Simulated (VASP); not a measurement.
Write the native input for VASP 6.6.1 that does the following.

```
Task                   : single point
Functional             : PBE
Potentials or basis    : VASP PAW PBE potentials, release 64 (Ba_sv, Te)
Cutoff                 : 520 eV
k mesh                 : 4 × 4 × 4
Occupations            : gaussian, width 0.01 eV
Spin                   : no spin polarisation
Dipole correction      : no
Further INCAR settings : ALGO = Normal; EDIFF = 1e-06; NBANDS = 15
```

The structure of BaTe lies in POSCAR:

```
BaTe
1.0
    0.0000000000      3.5323793482      3.5323793482
    3.5323793482      0.0000000000      3.5323793482
    3.5323793482      3.5323793482      0.0000000000
Ba Te
1 1
Direct
    0.0000000000      0.0000000000      0.0000000000
    0.5000000000      0.5000000000      0.5000000000
```

One way to write it, as run:

INCAR

```
PREC = Accurate
ENCUT = 520
EDIFF = 1E-6
ISMEAR = 0
SIGMA = 0.01
LREAL = False
LASPH = True
NELM = 60
ALGO = Normal
ISIF = 2
LWAVE = False
LCHARG = False
GGA = PE
NBANDS = 15
```

KPOINTS

```
regular mesh
0
Gamma
  4 4 4
```

Potentials or basis: VASP PAW PBE potentials, release 64 (Ba_sv, Te).

Run with:

```console
$ cat potpaw_PBE.64/Ba_sv/POTCAR potpaw_PBE.64/Te/POTCAR > POTCAR
$ mpirun -np 1 vasp_std > vasp.out
```

Results of the run:

The pressure is 0.4 GPa and the band gap on the k mesh is 1.57 eV (least direct gap 1.95 eV).

Caveat: spin-orbit coupling is left out, which moves the levels of the heavy elements.

Wall time 18 s on 1 thread of Intel(R) Xeon(R) Platinum 8275CL CPU @ 3.00GHz (Skylake/Cascade Lake), with other jobs on the host, peak memory 0.23 GiB.
